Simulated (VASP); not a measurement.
# WSe2 in VASP: notebook

WSe2 is run at these levels: PBE; tasks: single point.

Everything below comes from runs of VASP 6.6.1. Logs are shortened: lines on timing, memory, paths and dates and some standing lists are left out, and cuts for length are marked.

## (1) The cell of the first run

The cell holds a slab with vacuum, 12 atoms: a = 3.321 Å, b = 3.321 Å, c = 37.801 Å, α = 90.00°, β = 90.00°, γ = 120.00°.

## (2) Single point, PBE (strain -0.0250 x Voigt [0, 0, 1, 0, 0, 0])

File INCAR:

```
PREC = Accurate
ENCUT = 520
EDIFF = 1E-7
ISMEAR = 0
SIGMA = 0.05
LREAL = False
LASPH = True
NELM = 100
ALGO = Normal
ISIF = 2
LWAVE = False
LCHARG = False
GGA = PE
NBANDS = 64
```

File KPOINTS:

```
regular mesh
0
Gamma
  12 12 1
```

File POSCAR:

```
WSe2
1.0
    3.3206779314      0.0000000000      0.0000000000
   -1.6603389657      2.8757914463      0.0000000000
    0.0000000000      0.0000000000     37.8008551940
W Se
4 8
Direct
    0.6666666667      0.3333333333      0.9017078408
    0.6666666667      0.3333333333      0.2946354236
    0.3333333333      0.6666666667      0.7053645764
    0.3333333333      0.6666666667      0.0982921592
    0.3333333333      0.6666666667      0.9449957770
    0.3333333333      0.6666666667      0.3379184716
    0.6666666667      0.3333333333      0.7486532095
    0.6666666667      0.3333333333      0.1415801562
    0.3333333333      0.6666666667      0.8584198438
    0.3333333333      0.6666666667      0.2513467905
    0.6666666667      0.3333333333      0.6620815284
    0.6666666667      0.3333333333      0.0550042230
```

Potentials or basis: VASP PAW PBE potentials, release 64 (W_sv, Se).

Launch:

```console
$ cat potpaw_PBE.64/W_sv/POTCAR potpaw_PBE.64/Se/POTCAR > POTCAR
$ mpirun -np 1 vasp_std > vasp.out
```

OUTCAR:

```text
PREC = Accurate
   ENCUT = 520
   EDIFF = 1E-7
   ISMEAR = 0
   LREAL = False
   LASPH = True
   NELM = 100
   ISIF = 2
   GGA = PE

 ion  position               nearest neighbor table
   1  0.667  0.333  0.902-   5 2.52   5 2.52   5 2.52   9 2.52   9 2.52   9 2.52
   2  0.667  0.333  0.295-   6 2.52   6 2.52   6 2.52  10 2.52  10 2.52  10 2.52
   3  0.333  0.667  0.705-  11 2.52  11 2.52  11 2.52   7 2.52   7 2.52   7 2.52
   4  0.333  0.667  0.098-  12 2.52  12 2.52  12 2.52   8 2.52   8 2.52   8 2.52
   5  0.333  0.667  0.945-   1 2.52   1 2.52   1 2.52
   6  0.333  0.667  0.338-   2 2.52   2 2.52   2 2.52
   7  0.667  0.333  0.749-   3 2.52   3 2.52   3 2.52
   8  0.667  0.333  0.142-   4 2.52   4 2.52   4 2.52
   9  0.333  0.667  0.858-   1 2.52   1 2.52   1 2.52
  10  0.333  0.667  0.251-   2 2.52   2 2.52   2 2.52
  11  0.667  0.333  0.662-   3 2.52   3 2.52   3 2.52
  12  0.667  0.333  0.055-   4 2.52   4 2.52   4 2.52

  LATTYP: Found a hexagonal cell.
 ALAT       =     3.3206779314
 C/A-ratio  =    11.3834752948

  Lattice vectors:

 A1 = (   3.3206779314,   0.0000000000,   0.0000000000)
 A2 = (  -1.6603389657,   2.8757914463,   0.0000000000)
 A3 = (   0.0000000000,   0.0000000000,  37.8008551940)

Analysis of symmetry for initial positions (statically):
=====================================================================
 Subroutine PRICEL returns:
 Original cell was already a primitive cell.

 Routine SETGRP: Setting up the symmetry group for a
 hexagonal supercell.

 Subroutine GETGRP returns: Found 12 space group operations
 (whereof 12 operations were pure point group operations)
 out of a pool of 24 trial point group operations.

The static configuration has the point symmetry D_3d.

Analysis of symmetry for dynamics (positions and initial velocities):
=====================================================================
 Subroutine PRICEL returns:
 Original cell was already a primitive cell.

 Routine SETGRP: Setting up the symmetry group for a
 hexagonal supercell.

 Subroutine GETGRP returns: Found 12 space group operations
 (whereof 12 operations were pure point group operations)
 out of a pool of 24 trial point group operations.

The dynamic configuration has the point symmetry D_3d.

 Subroutine INISYM returns: Found 12 space group operations
 (whereof 12 operations are pure point group operations),
 and found     1 'primitive' translations

----------------------------------------------------------------------------------------

                                     Primitive cell

  volume of cell :     360.9822

  direct lattice vectors                    reciprocal lattice vectors
     3.320677931  0.000000000  0.000000000     0.301143327  0.173865181  0.000000000
    -1.660338966  2.875791446  0.000000000     0.000000000  0.347730362  0.000000000
     0.000000000  0.000000000 37.800855194     0.000000000  0.000000000  0.026454428

  length of vectors
     3.320677931  3.320677931 37.800855194     0.347730362  0.347730362  0.026454428

  position of ions in fractional coordinates (direct lattice)
     0.666666667  0.333333333  0.901707841
     0.666666667  0.333333333  0.294635424
     0.333333333  0.666666667  0.705364576
     0.333333333  0.666666667  0.098292159
     0.333333333  0.666666667  0.944995777
     0.333333333  0.666666667  0.337918472
     0.666666667  0.333333333  0.748653209
     0.666666667  0.333333333  0.141580156
     0.333333333  0.666666667  0.858419844
     0.333333333  0.666666667  0.251346791
     0.666666667  0.333333333  0.662081528
     0.666666667  0.333333333  0.055004223

  ion indices of the primitive-cell ions
   primitive index   ion index
                 1           1
                 2           2
                 3           3
                 4           4
                 5           5
                 6           6
                 7           7
                 8           8
                 9           9
                10          10
                11          11
                12          12

----------------------------------------------------------------------------------------

 KPOINTS: regular mesh

Automatic generation of k-mesh.
 Grid dimensions read from file:
 generate k-points for:   12   12    1

 Generating k-lattice:

  Cartesian coordinates                     Fractional coordinates (reciprocal lattice)
     0.025095277  0.014488765  0.000000000     0.083333333  0.000000000  0.000000000
     0.000000000  0.028977530  0.000000000     0.000000000  0.083333333  0.000000000
     0.000000000  0.000000000  0.026454428     0.000000000  0.000000000  1.000000000

  Length of vectors
     0.028977530  0.028977530  0.026454428

  Shift w.r.t. Gamma in fractional coordinates (k-lattice)
     0.000000000  0.000000000  0.000000000

 Subroutine IBZKPT returns following result:
 ===========================================

 Found     19 irreducible k-points:

 Following reciprocal coordinates:
            Coordinates               Weight
  0.000000  0.000000  0.000000      1.000000
  0.083333 -0.000000  0.000000      6.000000
  0.166667 -0.000000  0.000000      6.000000
  0.250000  0.000000  0.000000      6.000000
  0.333333 -0.000000  0.000000      6.000000
  0.416667  0.000000  0.000000      6.000000
[... 11 lines left out ...]
  0.333333  0.250000  0.000000     12.000000
  0.333333  0.333333  0.000000      2.000000
   k-points           NKPTS =     19   k-points in BZ     NKDIM =     19   number of bands    NBANDS=     64
   number of dos      NEDOS =    301   number of ions     NIONS =     12
   total plane-waves  NPLWV = 225792
   dimension x,y,z NGX =    28 NGY =   28 NGZ =  288
   dimension x,y,z NGXF=    56 NGYF=   56 NGZF=  576
   ions per type =               4   8
   NGX,Y,Z   is equivalent  to a cutoff of  14.02, 14.02, 12.67 a.u.
   NGXF,Y,Z  is equivalent  to a cutoff of  28.04, 28.04, 25.33 a.u.
 SYSTEM =  unknown system
   PREC   = accura    normal or accurate (medium, high low for compatibility)
   ISTART =      0    job   : 0-new  1-cont  2-samecut
   ICHARG =      2    charge: 1-file 2-atom 10-const
   ISPIN  =      1    spin polarized calculation?
   LNONCOLLINEAR =      F non collinear calculations
   LSORBIT =      F    spin-orbit coupling
   LASPH  =      T    aspherical Exc in radial PAW
   ENCUT  =  520.0 eV  38.22 Ry    6.18 a.u.   6.17  6.17 70.28*2*pi/ulx,y,z
   NELM   =    100;   NELMIN=  2; NELMDL= -5     # of ELM steps
   EDIFF  = 0.1E-06   stopping-criterion for ELM
   LREAL  =      F    real-space projection
   EDIFFG = 0.1E-05   stopping-criterion for IOM
   NSW    =      0    number of steps for IOM
   IBRION =     -1    ionic relax: 0-MD 1-quasi-New 2-CG
   NFREE  =      0    steps in history (QN), initial steepest desc. (CG)
   ISIF   =      2    stress and relaxation
   ISYM   =      2    0-nonsym 1-usesym 2-fastsym
   POTIM  = 0.5000    time-step for ionic-motion
   TEBEG  =    0.0;   TEEND  =   0.0 temperature during run
   PSTRESS=    0.0 pullay stress
   NELECT =     104.0000    total number of electrons
   NUPDOWN=      -1.0000    fix difference up-down
   EMIN   =  10.00;   EMAX   =-10.00  energy-range for DOS
   EFERMI =   0.00;   METHOD = LEGACY
   ISMEAR =     0;   SIGMA  =   0.05  broadening in eV -4-tet -1-fermi 0-gaus
   EFERMI_NEDOS =   21; number of points for ismear=-14 and -15
   IALGO  =     38    algorithm
   IMIX   =      4    mixing-type and parameters
     AMIX     =   0.40;   BMIX     =  1.00
     AMIX_MAG =   1.60;   BMIX_MAG =  1.00
  volume/ion in A,a.u.               =      30.08       203.00
  Fermi-wavevector in a.u.,A,eV,Ry     =   1.081245  2.043256 15.906439  1.169090
  Thomas-Fermi vector in A             =   2.217256
   LORBIT       =      0    0 simple, 1 ext, 2 COOP (PROOUT), +10 PAW based schemes
   GGA     = PE    functional components
   LHFCALC =     F    Hartree Fock is set to
   AEXX    =    0.0000 exact exchange contribution
   IVDW    =     0    specifies the selected vdW correction
   LEPSILON=     F    determine dielectric tensor
   LRPA    =     F    only Hartree local field effects (RPA)
 non-spin polarized calculation
 Gauss-broadening in eV      SIGMA  =   0.05
  energy-cutoff  :      520.00
  volume of cell :      360.98
 maximum number of plane-waves:      9788
 NGX is ok and might be reduce to    28

 number of electron     104.0000002 magnetization

 Free energy of the ion-electron system (eV)
  ---------------------------------------------------
  ext. energy  EPLUGINS =         0.00000000
  ---------------------------------------------------
  free energy    TOTEN  =       -86.36858563 eV

  energy without entropy =      -86.36858563  energy(sigma->0) =      -86.36858563

 E-fermi :   2.8150     XC(G=0):  -7.7783

 val. band max:        2.3826744700   @ k =   0.0000   0.0000   0.0000
 cond. band min:       3.7624776308   @ k =   0.3333   0.3333   0.0000
 fundamental gap:      1.3798031608
 Fermi energy:         2.8150404876

 k-point     1 :       0.0000    0.0000    0.0000
  band No.  band energies     occupation
      1     -71.7023      2.00000
      2     -71.7023      2.00000
      3     -71.7019      2.00000
      4     -71.7019      2.00000
      5     -35.9360      2.00000
      6     -35.9359      2.00000
[... 56 lines left out ...]
     63       5.5243      0.00000
     64       5.5285      0.00000

 k-point     2 :       0.0833   -0.0000    0.0000
  band No.  band energies     occupation
      1     -71.7017      2.00000
      2     -71.7016      2.00000
      3     -71.7013      2.00000
      4     -71.7013      2.00000
      5     -35.9331      2.00000
      6     -35.9331      2.00000
[... 56 lines left out ...]
     63       5.3948      0.00000
     64       5.4079      0.00000

 k-point     3 :       0.1667   -0.0000    0.0000
  band No.  band energies     occupation
      1     -71.7000      2.00000
      2     -71.7000      2.00000
      3     -71.6997      2.00000
      4     -71.6997      2.00000
      5     -35.9254      2.00000
      6     -35.9254      2.00000
[... 1061 lines left out ...]
     63       5.6137      0.00000
     64       5.6343      0.00000

 k-point    19 :       0.3333    0.3333    0.0000
  band No.  band energies     occupation
      1     -71.6920      2.00000
      2     -71.6920      2.00000
      3     -71.6917      2.00000
      4     -71.6917      2.00000
      5     -36.0091      2.00000
      6     -36.0091      2.00000
[... 56 lines left out ...]
     63       5.8892      0.00000
     64       5.8892      0.00000

------------------------ aborting loop because EDIFF is reached ----------------------------------------

  FORCE on cell =-STRESS in cart. coord.  units (eV):
  Direction    XX          YY          ZZ          XY          YZ          ZX
  --------------------------------------------------------------------------------------
  -------------------------------------------------------------------------------------
  Total        4.1659831      4.1659831     10.4914618      0.0000000      0.0000000      0.0000000
  in kB       18.4902302     18.4902302     46.5651298      0.0000000      0.0000000      0.0000000
  external PRESSURE =      27.8485301 kB  Pullay stress =       0.0000000 kB

 VOLUME and BASIS-vectors are now :
 -----------------------------------------------------------------------------
  energy-cutoff  :      520.00
  volume of cell :      360.98
      direct lattice vectors                 reciprocal lattice vectors
     3.320677931  0.000000000  0.000000000     0.301143327  0.173865181  0.000000000
    -1.660338966  2.875791446  0.000000000     0.000000000  0.347730362  0.000000000
     0.000000000  0.000000000 37.800855194     0.000000000  0.000000000  0.026454428

 POSITION                                       TOTAL-FORCE (eV/Angst)
 -----------------------------------------------------------------------------------
      1.66034      0.95860     34.08533        -0.000000     -0.000000      0.000152
      1.66034      0.95860     11.13747         0.000000     -0.000000      0.000763
     -0.00000      1.91719     26.66338        -0.000000     -0.000000     -0.000763
     -0.00000      1.91719      3.71553         0.000000      0.000000     -0.000152
     -0.00000      1.91719     35.72165        -0.000000     -0.000000      0.799411
     -0.00000      1.91719     12.77361         0.000000     -0.000000      0.801463
      1.66034      0.95860     28.29973        -0.000000      0.000000      0.799355
      1.66034      0.95860      5.35185        -0.000000     -0.000000      0.799289
     -0.00000      1.91719     32.44900         0.000000      0.000000     -0.799289
     -0.00000      1.91719      9.50112        -0.000000     -0.000000     -0.799355
      1.66034      0.95860     25.02725         0.000000      0.000000     -0.801463
      1.66034      0.95860      2.07921        -0.000000     -0.000000     -0.799411
 -----------------------------------------------------------------------------------
    total drift:                                0.000000     -0.000000      0.000000

  FREE ENERGIE OF THE ION-ELECTRON SYSTEM (eV)
  ---------------------------------------------------
  free  energy   TOTEN  =       -86.3685856277 eV

  energy  without entropy=      -86.3685856277  energy(sigma->0) =      -86.36858563
```

Wall time 33 min (1 thread of Intel Xeon 8259CL, shared host); peak memory 0.72 GiB.

Results:

- Free energy: -86.3686 eV
- Largest force: 0.801 eV/Å
- Band gap on the k mesh: 1.38 eV (least direct gap 1.44 eV)

Forces in eV/Å, atoms in the order of the input:
```
W    0.000  0.000  0.000
W    0.000  0.000  0.001
W    0.000  0.000 -0.001
W    0.000  0.000  0.000
Se   0.000  0.000  0.799
Se   0.000  0.000  0.801
Se   0.000  0.000  0.799
Se   0.000  0.000  0.799
Se   0.000  0.000 -0.799
Se   0.000  0.000 -0.799
Se   0.000  0.000 -0.801
Se   0.000  0.000 -0.799
```

Levels at points of the mesh, in eV from the valence-band top:
| k point | band 48 | band 49 | band 50 | band 51 | band 52 | band 53 | band 54 | band 55 | band 56 | band 57 |
| --- | --- | --- | --- | --- | --- | --- | --- | --- | --- | --- |
| (0.00, 0.00, 0.00) | -1.44 | -0.42 | -0.27 | -0.11 | 0.00 | 2.88 | 2.88 | 2.88 | 2.88 | 2.88 |
| (0.50, 0.00, 0.00) | -1.10 | -1.04 | -1.04 | -1.03 | -1.02 | 2.25 | 2.25 | 2.26 | 2.26 | 2.64 |

Caveat: the cell differs from its parent crystal (strain -0.0250 x Voigt [0, 0, 1, 0, 0, 0]); there is no dipole correction, which matters where the two faces differ; spin-orbit coupling is left out, which moves the levels of the heavy elements.

## (3) Single point, PBE (strain +0.1000 x Voigt [0, 0, 1, 0, 0, 0])

File INCAR:

```
SYSTEM = WSe2
ALGO     = Normal         ! electronic algorithm
EDIFF    = 1E-7           ! SCF threshold, eV
ENCUT    = 520            ! plane-wave cutoff, eV
GGA      = PE             ! functional
ISIF     = 2              ! what is computed and relaxed
ISMEAR   = 0              ! smearing method
LASPH    = .True.         ! aspherical terms in the spheres
LCHARG   = .True.         ! write CHGCAR
LELF     = .True.         ! ELF
LREAL    = .False.        ! projectors in reciprocal space
LVHAR    = .True.       
LWAVE    = .False.        ! write WAVECAR
NBANDS   = 64             ! bands
NELM     = 80             ! most SCF steps
PREC     = Accurate       ! precision mode
SIGMA    = 0.05           ! smearing width, eV
```

File KPOINTS:

```
k-points
0
Gamma
  12 12 1
  0 0 0
```

Edit POSCAR of step 2 so:

```diff
@@ -4,3 +4,3 @@
    -1.6603389657      2.8757914463      0.0000000000
-    0.0000000000      0.0000000000     37.8008551940
+    0.0000000000      0.0000000000     42.6471186804
 W Se
```

Potentials or basis: VASP PAW PBE potentials, release 64 (W_sv, Se).

Launch:

```console
$ cat potpaw_PBE.64/W_sv/POTCAR potpaw_PBE.64/Se/POTCAR > POTCAR
$ mpirun -np 1 vasp_std > vasp.out
```

It took 15 min on 1 thread of Intel Xeon 6975P-C (Granite Rapids), shared host; peak memory 0.75 GiB.

It converged, with:

* Free energy: -84.9050 eV
* Largest force: 2.243 eV/Å
* Band gap on the k mesh: 1.04 eV (least direct gap 1.70 eV)

Forces on the atoms (eV/Å):
```
W    0.000  0.000  0.000
W    0.000  0.000 -0.001
W    0.000  0.000  0.001
W    0.000  0.000  0.000
Se   0.000  0.000 -2.241
Se   0.000  0.000 -2.243
Se   0.000  0.000 -2.241
Se   0.000  0.000 -2.241
Se   0.000  0.000  2.241
Se   0.000  0.000  2.241
Se   0.000  0.000  2.243
Se   0.000  0.000  2.241
```

Levels at points of the mesh, in eV from the valence-band top:
```
           k point  band 49  band 50  band 51  band 52  band 53  band 54  band 55  band 56
(0.00, 0.00, 0.00)    -0.69    -0.69    -0.69    -0.69     2.60     2.60     2.60     2.60
(0.50, 0.00, 0.00)    -0.59    -0.59    -0.59    -0.58     2.35     2.38     2.40     2.40
```

Caveat: the cell differs from its parent crystal (strain +0.1000 x Voigt [0, 0, 1, 0, 0, 0]); there is no dipole correction, which matters where the two faces differ; spin-orbit coupling is left out, which moves the levels of the heavy elements.

## (4) Single point, PBE (strain +0.0750 x Voigt [0, 0, 1, 0, 0, 0])

File INCAR:

```
PREC     = Accurate       # precision mode
ENCUT    = 520            # plane-wave cutoff, eV
EDIFF    = 1E-6           # SCF threshold, eV
ISMEAR   = 0              # smearing method
SIGMA    = 0.05           # smearing width, eV
LREAL    = F              # projectors in reciprocal space
LASPH    = T              # aspherical terms in the spheres
NELM     = 60             # most SCF steps
ALGO     = Normal         # electronic algorithm
ISIF     = 2              # what is computed and relaxed
LWAVE    = F              # write WAVECAR
LCHARG   = F              # write CHGCAR
GGA      = PE             # functional
NBANDS   = 64             # bands
```

File KPOINTS:

```
regular mesh
0
Gamma
  12 12 1
```

Edit POSCAR of step 3 so:

```diff
@@ -4,3 +4,3 @@
    -1.6603389657      2.8757914463      0.0000000000
-    0.0000000000      0.0000000000     42.6471186804
+    0.0000000000      0.0000000000     41.6778659831
 W Se
```

Launch:

```console
$ cat potpaw_PBE.64/W_sv/POTCAR potpaw_PBE.64/Se/POTCAR > POTCAR
$ mpirun -np 1 vasp_std > vasp.out
```

Run time: 23 min. Hardware: 1 thread of AMD EPYC 7R43 (Zen 3), shared host; peak memory 0.74 GiB.

It converged, with:

```
Free energy            : -85.5822 eV
Largest force          : 1.772 eV/Å
Band gap on the k mesh : 1.15 eV (least direct gap 1.75 eV)
```

Forces on the atoms (eV/Å):
```
W    0.000  0.000  0.000
W    0.000  0.000 -0.001
W    0.000  0.000  0.001
W    0.000  0.000  0.000
Se   0.000  0.000 -1.770
Se   0.000  0.000 -1.772
Se   0.000  0.000 -1.770
Se   0.000  0.000 -1.770
Se   0.000  0.000  1.770
Se   0.000  0.000  1.770
Se   0.000  0.000  1.772
Se   0.000  0.000  1.770
```

Levels at points of the mesh, in eV from the valence-band top:
| k point | band 48 | band 49 | band 50 | band 51 | band 52 | band 53 | band 54 | band 55 | band 56 | band 57 |
| --- | --- | --- | --- | --- | --- | --- | --- | --- | --- | --- |
| (0.00, 0.00, 0.00) | -0.84 | -0.83 | -0.74 | -0.65 | -0.58 | 2.69 | 2.69 | 2.69 | 2.69 | 2.70 |
| (0.50, 0.00, 0.00) | -1.04 | -0.69 | -0.69 | -0.68 | -0.68 | 2.38 | 2.38 | 2.38 | 2.38 | 2.44 |

Caveat: the cell differs from its parent crystal (strain +0.0750 x Voigt [0, 0, 1, 0, 0, 0]); there is no dipole correction, which matters where the two faces differ; spin-orbit coupling is left out, which moves the levels of the heavy elements.

## (5) The runs side by side

| cell | gap on the mesh (eV) | largest force (eV/Å) |
| --- | --- | --- |
| a = 3.321, b = 3.321, c = 37.801 Å, angles 90.0, 90.0, 120.0°, 12 atoms | 1.38 | 0.80 |
| a = 3.321, b = 3.321, c = 42.647 Å, angles 90.0, 90.0, 120.0°, 12 atoms | 1.04 | 2.24 |
| a = 3.321, b = 3.321, c = 41.678 Å, angles 90.0, 90.0, 120.0°, 12 atoms | 1.15 | 1.77 |

Alike in all rows: task single point; level PBE; potentials or basis VASP PAW PBE potentials, release 64 (W_sv, Se); no spin polarisation; k mesh 12 × 12 × 1; cutoff (eV) 520; smearing gaussian 0.05 eV.

Caveats: there is no dipole correction, which matters where the two faces differ; spin-orbit coupling is left out, which moves the levels of the heavy elements.

Total energies depend on the potentials used, so only differences within one code and one set of settings carry meaning.
